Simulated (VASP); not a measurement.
Input of a VASP 6.6.1 run:

File INCAR:

```
SYSTEM = PtS2
PREC     = Accurate       ! precision mode
ENCUT    = 400            ! plane-wave cutoff, eV
EDIFF    = 1E-6           ! SCF threshold, eV
ISMEAR   = 0              ! smearing method
SIGMA    = 0.01           ! smearing width, eV
LREAL    = .False.        ! projectors in reciprocal space
LASPH    = .True.         ! aspherical terms in the spheres
NELM     = 120            ! most SCF steps
ALGO     = Normal         ! electronic algorithm
ISIF     = 2              ! what is computed and relaxed
LWAVE    = .False.        ! write WAVECAR
LCHARG   = .False.        ! write CHGCAR
LDIPOL   = .True.       
IDIPOL   = 3            
DIPOL    = 0.5 0.5 0.500
GGA      = PE             ! functional
NBANDS   = 18             ! bands
GGA_COMPAT= .False.      
NELMDL   = -8
```

Contents of KPOINTS:

```
Automatic mesh
0
Gamma
  12 12 1
  0 0 0
```

File POSCAR:

```
PtS2
1.0
    3.5430000000      0.0000000000      0.0000000000
   -1.7715000000      3.0683280056      0.0000000000
    0.0000000000      0.0000000000     20.4600000000
S Pt
2 1
Direct
    0.6666666667      0.3333333333      0.4398826979
    0.3333333333      0.6666666667      0.5601173021
    0.0000000000      0.0000000000      0.5000000000
```

Potentials or basis: VASP PAW PBE potentials, release 64 (S, Pt).

The run is started by

```sh
$ cat potpaw_PBE.64/S/POTCAR potpaw_PBE.64/Pt/POTCAR > POTCAR
$ mpirun -np 1 vasp_std > vasp.out
```

Q: What does it give for the largest force?

A: 0.172 eV/Å.

Q: What does it give for the band gap on the k mesh?

A: 1.82 eV (least direct gap 1.97 eV).

Forces in eV/Å, atoms in the order of the input:
```
S    0.000  0.000 -0.172
S    0.000  0.000  0.172
Pt   0.000  0.000  0.000
```

Caveat: spin-orbit coupling is left out, which moves the levels of the heavy elements.

Run time: the PBE single point behind this (3 atoms in its input) took 63 s of wall time on one MPI rank of Intel Xeon 8481C. The host was shared, so the time is rough.
